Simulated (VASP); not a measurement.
# CO2 (P4_2/nmc) in VASP: relaxation of cell and atoms with PBE

Aim: the relaxation of cell and atoms of CO2 with PBE.

Program: VASP 6.6.1. These are calculated values, not measurements. Logs are shortened: lines on timing, memory, paths and dates and some standing lists are left out, and cuts for length are marked.

### Step 1. The cell of the first run

Symmetry: P4_2/nmc, No. 137, tetragonal system. The conventional cell has a = 2.334 Å, b = 2.334 Å, c = 10.065 Å, α = 90.00°, β = 90.00°, γ = 90.00°. Within 1.9 Å of C (site symmetry -4m2) lie 4 O at 1.43 Å. Within 1.9 Å of O (site symmetry 2mm) lie 2 C at 1.43 Å.

### Step 2. Relaxation of cell and atoms, PBE

INCAR reads:

```
SYSTEM = CO2
ALGO     = Normal         ! electronic algorithm
EDIFF    = 1E-7           ! SCF threshold, eV
EDIFFG   = -0.01          ! ionic threshold
ENCUT    = 600            ! plane-wave cutoff, eV
GGA      = PE             ! functional
IBRION   = 2              ! ionic algorithm
ISIF     = 3              ! what is computed and relaxed
ISMEAR   = 0              ! smearing method
LASPH    = .TRUE.         ! aspherical terms in the spheres
LCHARG   = .FALSE.        ! write CHGCAR
LREAL    = .FALSE.        ! projectors in reciprocal space
LWAVE    = .FALSE.        ! write WAVECAR
NELM     = 60             ! most SCF steps
NSW      = 100            ! ionic steps
PREC     = Accurate       ! precision mode
SIGMA    = 0.02           ! smearing width, eV
```

KPOINTS reads:

```
k-points
0
G
  10 10 4
  0 0 0
```

POSCAR reads:

```
CO2
1.0
    2.3343153444      0.0000000000      0.0000000000
    0.0000000000      2.3343153444      0.0000000000
    0.0000000000      0.0000000000     10.0652022539
C O
2 4
Direct
    0.0000000000      0.0000000000      0.0000000000
    0.5000000000      0.5000000000      0.5000000000
    0.0000000000      0.5000000000      0.0819317672
    0.0000000000      0.5000000000      0.5819317672
    0.5000000000      0.0000000000      0.4180682328
    0.5000000000      0.0000000000      0.9180682328
```

Potentials or basis: VASP PAW PBE potentials, release 64 (C, O).

Run with:

```sh
$ cat potpaw_PBE.64/C/POTCAR potpaw_PBE.64/O/POTCAR > POTCAR
$ mpirun -np 1 vasp_std > vasp.out
```

OUTCAR:

```text
SYSTEM = CO2
   EDIFF = 1E-7
   EDIFFG = -0.01
   ENCUT = 600
   GGA = PE
   IBRION = 2
   ISIF = 3
   ISMEAR = 0
   LASPH = .TRUE.
   LREAL = .FALSE.
   NELM = 60
   NSW = 100
   PREC = Accurate

 ion  position               nearest neighbor table
   1  0.000  0.000  0.000-   3 1.43   6 1.43   3 1.43   6 1.43
   2  0.500  0.500  0.500-   4 1.43   5 1.43   5 1.43   4 1.43
   3  0.000  0.500  0.082-   1 1.43   1 1.43
   4  0.000  0.500  0.582-   2 1.43   2 1.43
   5  0.500  0.000  0.418-   2 1.43   2 1.43
   6  0.500  0.000  0.918-   1 1.43   1 1.43

  LATTYP: Found a simple tetragonal cell.
 ALAT       =     2.3343153444
 C/A-ratio  =     4.3118434183

  Lattice vectors:

 A1 = (   2.3343153444,   0.0000000000,   0.0000000000)
 A2 = (   0.0000000000,   2.3343153444,   0.0000000000)
 A3 = (   0.0000000000,   0.0000000000,  10.0652022539)

Analysis of symmetry for initial positions (statically):
=====================================================================
 Subroutine PRICEL returns:
 Original cell was already a primitive cell.

 Routine SETGRP: Setting up the symmetry group for a
 simple tetragonal supercell.

 Subroutine GETGRP returns: Found 16 space group operations
 (whereof  8 operations were pure point group operations)
 out of a pool of 16 trial point group operations.

The static configuration has the point symmetry D_2d.
 The point group associated with its full space group is D_4h.

Analysis of symmetry for dynamics (positions and initial velocities):
=====================================================================
 Subroutine PRICEL returns:
 Original cell was already a primitive cell.

 Routine SETGRP: Setting up the symmetry group for a
 simple tetragonal supercell.

 Subroutine GETGRP returns: Found 16 space group operations
 (whereof  8 operations were pure point group operations)
 out of a pool of 16 trial point group operations.

The dynamic configuration has the point symmetry D_2d.
 The point group associated with its full space group is D_4h.

 Subroutine INISYM returns: Found 16 space group operations
 (whereof  8 operations are pure point group operations),
 and found     1 'primitive' translations

----------------------------------------------------------------------------------------

                                     Primitive cell

  volume of cell :      54.8456

  direct lattice vectors                    reciprocal lattice vectors
     2.334315344  0.000000000  0.000000000     0.428391135  0.000000000  0.000000000
     0.000000000  2.334315344  0.000000000     0.000000000  0.428391135  0.000000000
     0.000000000  0.000000000 10.065202254     0.000000000  0.000000000  0.099352201

  length of vectors
     2.334315344  2.334315344 10.065202254     0.428391135  0.428391135  0.099352201

  position of ions in fractional coordinates (direct lattice)
     0.000000000  0.000000000  0.000000000
     0.500000000  0.500000000  0.500000000
     0.000000000  0.500000000  0.081931767
     0.000000000  0.500000000  0.581931767
     0.500000000  0.000000000  0.418068233
     0.500000000  0.000000000  0.918068233

  ion indices of the primitive-cell ions
   primitive index   ion index
                 1           1
                 2           2
                 3           3
                 4           4
                 5           5
                 6           6

----------------------------------------------------------------------------------------

 KPOINTS: k-points

Automatic generation of k-mesh.
 Grid dimensions read from file:
 generate k-points for:   10   10    4

 Generating k-lattice:

  Cartesian coordinates                     Fractional coordinates (reciprocal lattice)
     0.042839114  0.000000000  0.000000000     0.100000000  0.000000000  0.000000000
     0.000000000  0.042839114  0.000000000     0.000000000  0.100000000  0.000000000
     0.000000000  0.000000000  0.024838050     0.000000000  0.000000000  0.250000000

  Length of vectors
     0.042839114  0.042839114  0.024838050

  Shift w.r.t. Gamma in fractional coordinates (k-lattice)
     0.000000000  0.000000000  0.000000000

 Subroutine IBZKPT returns following result:
 ===========================================

 Found     63 irreducible k-points:

 Following reciprocal coordinates:
            Coordinates               Weight
  0.000000  0.000000  0.000000      1.000000
  0.100000  0.000000  0.000000      4.000000
  0.200000  0.000000  0.000000      4.000000
  0.300000  0.000000  0.000000      4.000000
  0.400000  0.000000  0.000000      4.000000
  0.500000  0.000000  0.000000      2.000000
[... 16 lines left out ...]
  0.100000  0.000000  0.250000      8.000000
  0.200000  0.000000  0.250000      8.000000
 [... further k-points ...]
   k-points           NKPTS =     63   k-points in BZ     NKDIM =     63   number of bands    NBANDS=     20
   number of dos      NEDOS =    301   number of ions     NIONS =      6
   total plane-waves  NPLWV =  32000
   dimension x,y,z NGX =    20 NGY =   20 NGZ =   80
   dimension x,y,z NGXF=    40 NGYF=   40 NGZF=  160
   ions per type =               2   4
   NGX,Y,Z   is equivalent  to a cutoff of  14.24, 14.24, 13.21 a.u.
   NGXF,Y,Z  is equivalent  to a cutoff of  28.49, 28.49, 26.43 a.u.
 SYSTEM =  CO2
   PREC   = accura    normal or accurate (medium, high low for compatibility)
   ISTART =      0    job   : 0-new  1-cont  2-samecut
   ICHARG =      2    charge: 1-file 2-atom 10-const
   ISPIN  =      1    spin polarized calculation?
   LNONCOLLINEAR =      F non collinear calculations
   LSORBIT =      F    spin-orbit coupling
   LASPH  =      T    aspherical Exc in radial PAW
   ENCUT  =  600.0 eV  44.10 Ry    6.64 a.u.   4.66  4.66 20.10*2*pi/ulx,y,z
   NELM   =     60;   NELMIN=  2; NELMDL= -5     # of ELM steps
   EDIFF  = 0.1E-06   stopping-criterion for ELM
   LREAL  =      F    real-space projection
   EDIFFG = -.1E-01   stopping-criterion for IOM
   NSW    =    100    number of steps for IOM
   IBRION =      2    ionic relax: 0-MD 1-quasi-New 2-CG
   NFREE  =      1    steps in history (QN), initial steepest desc. (CG)
   ISIF   =      3    stress and relaxation
   ISYM   =      2    0-nonsym 1-usesym 2-fastsym
   POTIM  = 0.5000    time-step for ionic-motion
   TEBEG  =    0.0;   TEEND  =   0.0 temperature during run
   PSTRESS=    0.0 pullay stress
   NELECT =      32.0000    total number of electrons
   NUPDOWN=      -1.0000    fix difference up-down
   EMIN   =  10.00;   EMAX   =-10.00  energy-range for DOS
   EFERMI =   0.00;   METHOD = LEGACY
   ISMEAR =     0;   SIGMA  =   0.02  broadening in eV -4-tet -1-fermi 0-gaus
   EFERMI_NEDOS =   21; number of points for ismear=-14 and -15
   IALGO  =     38    algorithm
   IMIX   =      4    mixing-type and parameters
     AMIX     =   0.40;   BMIX     =  1.00
     AMIX_MAG =   1.60;   BMIX_MAG =  1.00
  volume/ion in A,a.u.               =       9.14        61.69
  Fermi-wavevector in a.u.,A,eV,Ry     =   1.367973  2.585095 25.461277  1.871351
  Thomas-Fermi vector in A             =   2.493979
   LORBIT       =      0    0 simple, 1 ext, 2 COOP (PROOUT), +10 PAW based schemes
   GGA     = PE    functional components
   LHFCALC =     F    Hartree Fock is set to
   AEXX    =    0.0000 exact exchange contribution
   IVDW    =     0    specifies the selected vdW correction
   LEPSILON=     F    determine dielectric tensor
   LRPA    =     F    only Hartree local field effects (RPA)
 conjugate gradient relaxation of ions
 non-spin polarized calculation
 Gauss-broadening in eV      SIGMA  =   0.02
  energy-cutoff  :      600.00
  volume of cell :       54.85
 maximum number of plane-waves:      1864
 NGX is ok and might be reduce to    20

--------------------------------------- Ionic step        1  -------------------------------------------

 number of electron      32.0000008 magnetization

 Free energy of the ion-electron system (eV)
  ---------------------------------------------------
  ext. energy  EPLUGINS =         0.00000000
  ---------------------------------------------------
  free energy    TOTEN  =       -42.08783780 eV

  energy without entropy =      -42.08783780  energy(sigma->0) =      -42.08783780

------------------------ aborting loop because EDIFF is reached ----------------------------------------

  FORCE on cell =-STRESS in cart. coord.  units (eV):
  Direction    XX          YY          ZZ          XY          YZ          ZX
  --------------------------------------------------------------------------------------
  -------------------------------------------------------------------------------------
  Total        0.4164074      0.4164074      0.2975741      0.0000000     -0.0000000      0.0000000
  in kB       12.1643100     12.1643100      8.6928887      0.0000000     -0.0000000      0.0000000
  external PRESSURE =      11.0071696 kB  Pullay stress =       0.0000000 kB
[... 101 lines left out ...]
  FREE ENERGIE OF THE ION-ELECTRON SYSTEM (eV)
  ---------------------------------------------------
  free  energy   TOTEN  =       -42.0891803744 eV

  energy  without entropy=      -42.0891803744  energy(sigma->0) =      -42.08918037

 E-fermi :   1.9135     XC(G=0):  -9.9580

 val. band max:        1.7354284980   @ k =   0.5000   0.0000   0.2500
 cond. band min:       5.5915422151   @ k =   0.0000   0.0000   0.0000
 fundamental gap:      3.8561137172
 Fermi energy:         1.9135252940

 k-point     1 :       0.0000    0.0000    0.0000
  band No.  band energies     occupation
      1     -23.5307      2.00000
      2     -23.5216      2.00000
      3     -18.3643      2.00000
      4     -18.3307      2.00000
      5      -5.4018      2.00000
      6      -5.4018      2.00000
[... 541 lines left out ...]
     19       9.9688      0.00000
     20      10.4401      0.00000

 [... further k-points ...]

[... ionic steps 4 to 19 ...]

--------------------------------------- Ionic step       20  -------------------------------------------

 number of electron      32.0000024 magnetization

------------------------ aborting loop because EDIFF is reached ----------------------------------------
[... 75 lines left out ...]
--------------------------------------- Ionic step       22  -------------------------------------------

 number of electron      32.0000024 magnetization

 Free energy of the ion-electron system (eV)
  ---------------------------------------------------
  ext. energy  EPLUGINS =         0.00000000
  ---------------------------------------------------
  free energy    TOTEN  =       -42.09541550 eV

  energy without entropy =      -42.09541550  energy(sigma->0) =      -42.09541550

 E-fermi :   2.4237     XC(G=0): -10.3263

 val. band max:        2.2490098337   @ k =   0.5000   0.0000   0.2500
 cond. band min:       6.1267241339   @ k =   0.0000   0.0000   0.0000
 fundamental gap:      3.8777143002
 Fermi energy:         2.4236546543

 k-point     1 :       0.0000    0.0000    0.0000
  band No.  band energies     occupation
      1     -23.0559      2.00000
      2     -23.0383      2.00000
      3     -17.9017      2.00000
      4     -17.8401      2.00000
      5      -4.8838      2.00000
      6      -4.8838      2.00000
[... 541 lines left out ...]
     19      10.6000      0.00000
     20      11.0669      0.00000

 [... further k-points ...]

------------------------ aborting loop because EDIFF is reached ----------------------------------------

  FORCE on cell =-STRESS in cart. coord.  units (eV):
  Direction    XX          YY          ZZ          XY          YZ          ZX
  --------------------------------------------------------------------------------------
  -------------------------------------------------------------------------------------
  Total        0.0442345      0.0442345      0.0191928      0.0000000      0.0000000     -0.0000000
  in kB        1.3720624      1.3720624      0.5953199      0.0000000      0.0000000     -0.0000000
  external PRESSURE =       1.1131482 kB  Pullay stress =       0.0000000 kB
[... 21 lines left out ...]
  FREE ENERGIE OF THE ION-ELECTRON SYSTEM (eV)
  ---------------------------------------------------
  free  energy   TOTEN  =       -42.0954154987 eV

  energy  without entropy=      -42.0954154987  energy(sigma->0) =      -42.09541550

 reached required accuracy - stopping structural energy minimisation
```

Wall time 6.1 min (1 thread of Intel Xeon 6975P-C (Granite Rapids), shared host); peak memory 0.22 GiB.

What came out:

| Item | Value |
| --- | --- |
| Free energy | -42.0954 eV |
| Relaxed volume | 8.61 Å³/atom |
| Relaxed cell | a = 2.337 Å, b = 2.337 Å, c = 9.455 Å, α = 90.00°, β = 90.00°, γ = 90.00° |
| Space group after relaxing (to 0.1 Å) | P4_2/nmc (No. 137) |
| Energy gained by relaxing | 1.3 meV/atom |
| Ionic steps | 22 |
| Pressure after relaxing | 0.1 GPa |
| Band gap on the k mesh | 3.88 eV (least direct gap 4.29 eV) |

Forces in eV/Å, atoms in the order of the input:
```
C    0.000  0.000  0.000
C    0.000  0.000  0.000
O    0.000  0.000 -0.003
O    0.000  0.000 -0.003
O    0.000  0.000  0.003
O    0.000  0.000  0.003
```

Stress tensor (GPa, compression positive):
```
0.14 0.00 0.00
0.00 0.14 0.00
0.00 0.00 0.06
```

The path:
| step | energy change (eV) | largest force (eV/Å) | pressure (GPa) | volume (Å³) |
| --- | --- | --- | --- | --- |
| 1 | 0.0000 | 0.1455 | 1.10 | 54.85 |
| 2 | 0.0030 | 0.2526 | -2.11 | 55.35 |
| 3 | -0.0013 | 0.0018 | -0.06 | 55.02 |
| 4 | -0.0015 | 0.0196 | -0.19 | 55.01 |
| 5 | -0.0016 | 0.0378 | -0.32 | 55.01 |
| 6 | -0.0017 | 0.0383 | -0.33 | 54.98 |
| 7 | -0.0019 | 0.0394 | -0.35 | 54.90 |
| 8 | -0.0024 | 0.0423 | -0.38 | 54.73 |
| 9 | -0.0033 | 0.0495 | -0.45 | 54.40 |
| 10 | -0.0047 | 0.0678 | -0.55 | 53.74 |
| 11 | -0.0053 | 0.1231 | -0.61 | 52.42 |
| 12 | -0.0056 | 0.1147 | -0.61 | 52.36 |
| 13 | -0.0061 | 0.0900 | -0.60 | 52.18 |
| 14 | -0.0068 | 0.0418 | -0.56 | 51.83 |
| 15 | -0.0066 | 0.0507 | -0.46 | 51.14 |
| 16 | -0.0070 | 0.0055 | -0.51 | 51.55 |
| 17 | -0.0071 | 0.0106 | -0.39 | 51.56 |
| 18 | -0.0074 | 0.0267 | -0.02 | 51.58 |
| 19 | -0.0073 | 0.0588 | 0.72 | 51.64 |
| 20 | -0.0075 | 0.0383 | 0.23 | 51.60 |
| 21 | -0.0076 | 0.0136 | 0.16 | 51.63 |
| 22 | -0.0076 | 0.0027 | 0.11 | 51.65 |

Final structure:
```cif
data_structure
_symmetry_space_group_name_H-M 'P 1'
_symmetry_Int_Tables_number 1
_cell_length_a 2.3373
_cell_length_b 2.3373
_cell_length_c 9.4554
_cell_angle_alpha 90.000
_cell_angle_beta 90.000
_cell_angle_gamma 90.000
_cell_volume 51.65
loop_
_atom_site_label
_atom_site_type_symbol
_atom_site_fract_x
_atom_site_fract_y
_atom_site_fract_z
_atom_site_occupancy
C1 C 0.00000 0.00000 0.00000 1
C2 C 0.50000 0.50000 0.50000 1
O1 O 0.00000 0.50000 0.08750 1
O2 O 0.00000 0.50000 0.58750 1
O3 O 0.50000 0.00000 0.41250 1
O4 O 0.50000 0.00000 0.91250 1
```

Levels at points of the mesh, in eV from the valence-band top:
| k point | band 13 | band 14 | band 15 | band 16 | band 17 | band 18 | band 19 | band 20 |
| --- | --- | --- | --- | --- | --- | --- | --- | --- |
| (0.00, 0.00, 0.00) | -0.43 | -0.43 | -0.41 | -0.41 | 3.88 | 3.90 | 6.28 | 7.07 |
| (0.50, 0.00, 0.00) | -2.54 | -2.54 | 0.00 | 0.00 | 6.33 | 6.33 | 9.05 | 9.05 |
| (0.50, 0.50, 0.00) | -4.73 | -4.73 | -2.46 | -2.46 | 7.70 | 7.70 | 8.02 | 8.02 |
| (0.00, 0.00, 0.50) | -0.43 | -0.43 | -0.41 | -0.41 | 3.89 | 3.89 | 6.66 | 6.66 |
| (0.50, 0.00, 0.50) | -2.56 | -2.56 | 0.00 | 0.00 | 6.33 | 6.33 | 9.05 | 9.05 |
| (0.50, 0.50, 0.50) | -4.75 | -4.75 | -2.46 | -2.46 | 7.86 | 7.86 | 7.86 | 7.86 |

Caveat: this functional lacks dispersion, which binds layers or chains, so the pressure and a relaxed spacing across them are unreliable. A k mesh can miss the band edges.
